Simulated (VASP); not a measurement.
# Ru (P6_3/mmc) in VASP: elastic constants with PBEsol

Aim: the elastic constants of Ru with PBEsol.

All numbers are computed with VASP 6.6.1; they aren't measurements. Logs are shortened: lines on timing, memory, paths and dates and some standing lists are left out, and cuts for length are marked.

**1. The cell of the first run**

It takes space group P6_3/mmc (No. 194, hexagonal). The conventional cell has a = 2.671 Å, b = 2.671 Å, c = 4.223 Å, α = 90.00°, β = 90.00°, γ = 120.00°. Within 3.4 Å of Ru (site symmetry -6m2) lie 12 Ru at 2.61 to 2.67 Å.

**2. Elastic constants, PBEsol**

INCAR

```
PREC = Accurate
ENCUT = 600
EDIFF = 1E-8
ISMEAR = -1
SIGMA = 0.15
LREAL = False
LASPH = True
NELM = 60
ALGO = Normal
ISIF = 3
LWAVE = False
LCHARG = False
GGA = PS
NBANDS = 21
IBRION = 6
NFREE = 2
POTIM = 0.015
NSW = 1
```

KPOINTS

```
regular mesh
0
Gamma
  18 18 10
```

POSCAR

```
Ru
1.0
    2.6710887626      0.0000000000      0.0000000000
   -1.3355443813      2.3132307242      0.0000000000
    0.0000000000      0.0000000000      4.2232267454
Ru
2
Direct
    0.3333333333      0.6666666667      0.2500000000
    0.6666666667      0.3333333333      0.7500000000
```

Potentials or basis: VASP PAW PBE potentials, release 64 (Ru_pv).

The run is started by

```console
cat potpaw_PBE.64/Ru_pv/POTCAR > POTCAR
mpirun -np 1 vasp_std > vasp.out
```

OUTCAR:

```text
PREC = Accurate
   ENCUT = 600
   EDIFF = 1E-8
   ISMEAR = -1
   LREAL = False
   LASPH = True
   NELM = 60
   ISIF = 3
   GGA = PS
   IBRION = 6
   NFREE = 2
   POTIM = 0.015
   NSW = 1

 ion  position               nearest neighbor table
   1  0.333  0.667  0.250-   2 2.61   2 2.61   2 2.61   2 2.61   2 2.61   2 2.61
   2  0.667  0.333  0.750-   1 2.61   1 2.61   1 2.61   1 2.61   1 2.61   1 2.61

  LATTYP: Found a hexagonal cell.
 ALAT       =     2.6710887626
 C/A-ratio  =     1.5810881332

  Lattice vectors:

 A1 = (   2.6710887626,   0.0000000000,   0.0000000000)
 A2 = (  -1.3355443813,   2.3132307242,   0.0000000000)
 A3 = (   0.0000000000,   0.0000000000,   4.2232267454)

Analysis of symmetry for initial positions (statically):
=====================================================================
 Subroutine PRICEL returns:
 Original cell was already a primitive cell.

 Routine SETGRP: Setting up the symmetry group for a
 hexagonal supercell.

 Subroutine GETGRP returns: Found 24 space group operations
 (whereof 12 operations were pure point group operations)
 out of a pool of 24 trial point group operations.

The static configuration has the point symmetry D_3d.
 The point group associated with its full space group is D_6h.

Analysis of symmetry for dynamics (positions and initial velocities):
=====================================================================
 Subroutine PRICEL returns:
 Original cell was already a primitive cell.

 Routine SETGRP: Setting up the symmetry group for a
 hexagonal supercell.

 Subroutine GETGRP returns: Found 24 space group operations
 (whereof 12 operations were pure point group operations)
[... 930 lines left out ...]

  FORCE on cell =-STRESS in cart. coord.  units (eV):
  Direction    XX          YY          ZZ          XY          YZ          ZX
  --------------------------------------------------------------------------------------
  -------------------------------------------------------------------------------------
  Total        1.3003632      1.3003632      1.3159370      0.0000000      0.0000000      0.0000000
  in kB       79.8405632     79.8405632     80.7967717      0.0000000      0.0000000      0.0000000
  external PRESSURE =      80.1592994 kB  Pullay stress =       0.0000000 kB
[... 17 lines left out ...]
  FREE ENERGIE OF THE ION-ELECTRON SYSTEM (eV)
  ---------------------------------------------------
  free  energy   TOTEN  =       -20.3855753767 eV

  energy  without entropy=      -20.2690481526  energy(sigma->0) =      -20.32731176

 INTERNAL STRAIN TENSORS FROM STRAINED CELLS
 ============================================

 INTERNAL STRAIN TENSOR FOR ION    1 for displacements in x,y,z  (eV/Angst):
          X           Y           Z          XY          YZ          ZX
  --------------------------------------------------------------------------------
  x     0.00000     0.00000     0.00000    -3.32359     0.00000     0.00000
  y    -3.33032     3.32593    -0.00000    -0.00013    -0.00011     0.00014
  z     0.00000     0.00000     0.00000    -0.00000    -0.00443     0.00000

 INTERNAL STRAIN TENSORS FROM DISPLACED ATOMS
 ============================================

 INTERNAL STRAIN TENSOR FOR ION    1 for displacements in x,y,z  (eV/Angst):
          X           Y           Z          XY          YZ          ZX
  --------------------------------------------------------------------------------
  x     0.00000     0.00000     0.00000    -3.32237     0.00000     0.00000
  y    -3.32237     3.32237     0.00000     0.00000     0.00000     0.00000
  z     0.00000     0.00000     0.00000     0.00000     0.00000     0.00000

 INTERNAL STRAIN TENSOR FOR ION    2 for displacements in x,y,z  (eV/Angst):
          X           Y           Z          XY          YZ          ZX
  --------------------------------------------------------------------------------
  x     0.00000     0.00000     0.00000     3.32237     0.00000     0.00000
  y     3.32237    -3.32237    -0.00000     0.00000     0.00000     0.00000
  z    -0.00000    -0.00000     0.00000     0.00000    -0.00000     0.00000

 Eigenvectors and eigenvalues of the dynamical matrix
 ----------------------------------------------------

   1 f  =    8.399672 THz    52.776698 2PiTHz  280.182913 cm-1    34.738238 meV
             X         Y         Z           dx          dy          dz
     -0.000000  1.542154  1.055807     0.000000   -0.000000    0.707107
      1.335544  0.771077  3.167420     0.000000    0.000000   -0.707107
[... 11 lines left out ...]
   4 f  =    0.000000 THz     0.000000 2PiTHz    0.000000 cm-1     0.000000 meV
             X         Y         Z           dx          dy          dz
     -0.000000  1.542154  1.055807     0.000000   -0.699850   -0.101046
      1.335544  0.771077  3.167420     0.000000   -0.699850   -0.101046

   5 f/i=    0.000000 THz     0.000000 2PiTHz    0.000000 cm-1     0.000000 meV
             X         Y         Z           dx          dy          dz
     -0.000000  1.542154  1.055807     0.707107    0.000000    0.000000
      1.335544  0.771077  3.167420     0.707107    0.000000    0.000000

   6 f/i=    0.000000 THz     0.000001 2PiTHz    0.000004 cm-1     0.000000 meV
             X         Y         Z           dx          dy          dz
     -0.000000  1.542154  1.055807     0.000000    0.101046   -0.699850
      1.335544  0.771077  3.167420     0.000000    0.101046   -0.699850

--------------------------------------------------------------------------------------------------------

 ELASTIC MODULI CONTR FROM IONIC RELAXATION (kBar)
 Direction    XX          YY          ZZ          XY          YZ          ZX
 --------------------------------------------------------------------------------
 XX         -85.6635     85.6635      0.0000      0.0000      0.0000      0.0000
 YY          85.6635    -85.6635     -0.0000     -0.0000     -0.0000      0.0000
 ZZ           0.0000     -0.0000     -0.0000     -0.0000     -0.0000      0.0000
 XY           0.0000     -0.0000     -0.0000    -85.6635     -0.0000      0.0000
 YZ           0.0000     -0.0000     -0.0000     -0.0000     -0.0000      0.0000
 ZX           0.0000      0.0000      0.0000      0.0000      0.0000      0.0000
 --------------------------------------------------------------------------------

 TOTAL ELASTIC MODULI (kBar)
 Direction    XX          YY          ZZ          XY          YZ          ZX
 --------------------------------------------------------------------------------
 XX        6766.5856   2241.2842   2094.6219      0.0000      0.0000     -0.0000
 YY        2241.2842   6766.5856   2094.6219     -0.0000      0.0000     -0.0000
 ZZ        2094.6219   2094.6219   7584.4075     -0.0000     -0.0000      0.0000
 XY           0.0000     -0.0000     -0.0000   2262.6507      0.0000      0.0000
 YZ           0.0000     -0.0000     -0.0000     -0.0000   2155.1238      0.0000
 ZX          -0.0000     -0.0000      0.0000     -0.0000      0.0000   2155.1237
 --------------------------------------------------------------------------------
```

OSZICAR:

```text
N       E                     dE             d eps       ncg     rms          rms(c)
DAV:   1     0.307303603411E+03    0.30730E+03   -0.18855E+04  9332   0.165E+03
[... 195 lines left out ...]
DAV:   2    -0.203862042541E+02   -0.17761E-01   -0.19014E-01 14025   0.392E+00    0.116E-01
DAV:   3    -0.203857613347E+02    0.44292E-03   -0.10319E-03 16240   0.294E-01    0.621E-02
DAV:   4    -0.203855951784E+02    0.16616E-03   -0.37208E-04 15505   0.229E-01    0.171E-02
DAV:   5    -0.203855763479E+02    0.18831E-04   -0.83091E-05 15625   0.933E-02    0.727E-03
DAV:   6    -0.203855753871E+02    0.96074E-06   -0.44208E-06 15510   0.291E-02    0.818E-04
DAV:   7    -0.203855753765E+02    0.10666E-07   -0.17734E-07 16225   0.467E-03    0.342E-04
DAV:   8    -0.203855753767E+02   -0.23374E-09   -0.10937E-08 10069   0.904E-04
  17 F= -.20385575E+02 E0= -.20327312E+02  d E =-.116527E+00
```

stdout:

```text
POSCAR found type information on POSCAR Ru
 POSCAR found :  1 types and       2 ions
 scaLAPACK will be used
 -----------------------------------------------------------------------------
|                                                                             |
|                                                                             |
|     You enforced a specific xc type in the INCAR file but a different       |
|     I HOPE YOU KNOW WHAT YOU ARE DOING!                                     |
[... 32 lines left out ...]
 Finite differences progress:
 bond charge predicted
 Finite differences progress:
 bond charge predicted
 Finite differences progress:
 bond charge predicted
 Finite differences progress:
 bond charge predicted
 Finite differences progress:
 bond charge predicted
 Finite differences progress:
 bond charge predicted
 Finite differences progress:
```

Wall time 86 min (1 thread of Oxide Virtual Turin-like, shared host); peak memory 0.93 GiB.

Results:

```yaml
Voigt_bulk_modulus: 386 GPa
Highest_phonon_frequency_at_Γ: 280 cm⁻¹
```

Phonon frequencies in cm⁻¹ (negative: imaginary):
```csv
q point,frequencies
"(0.000, 0.000, 0.000)",0 0 0 206 206 280
```

Elastic tensor in Voigt notation (GPa, in the Cartesian axes of the cell as first typed):
```
685 232 217   0   0   0
232 685 217   0   0   0
217 217 766   0   0   0
  0   0   0 216   0   0
  0   0   0   0 216   0
  0   0   0   0   0 226
```

Clamped-ion elastic tensor (GPa):
```
693 224 217   0   0   0
224 693 217   0   0   0
217 217 766   0   0   0
  0   0   0 216   0   0
  0   0   0   0 216   0
  0   0   0   0   0 235
```

Pressure term: the cell is under a pressure of 8.0 GPa, the mean of the first three numbers on the first "in kB" line of OUTCAR. That line isn't among those quoted here. VASP's IBRION = 6 tables leave the pressure out of the nine constants of the upper-left block (C11, C12, …, C33). This is a convention, and it matters only for a stressed cell: the moduli and the test of stability need the slopes of stress against strain, which include it. So 8.0 GPa was added to those nine, and the others, such as C44, are unchanged. That makes C11 685 GPa in place of 677, and the Voigt bulk modulus 386 GPa in place of 378. The table in the OUTCAR excerpt is as VASP printed it.

Caveat: the cell is under stress, which shifts elastic constants; the PAW data sets were made with another functional, which shifts forces and pressure a little.
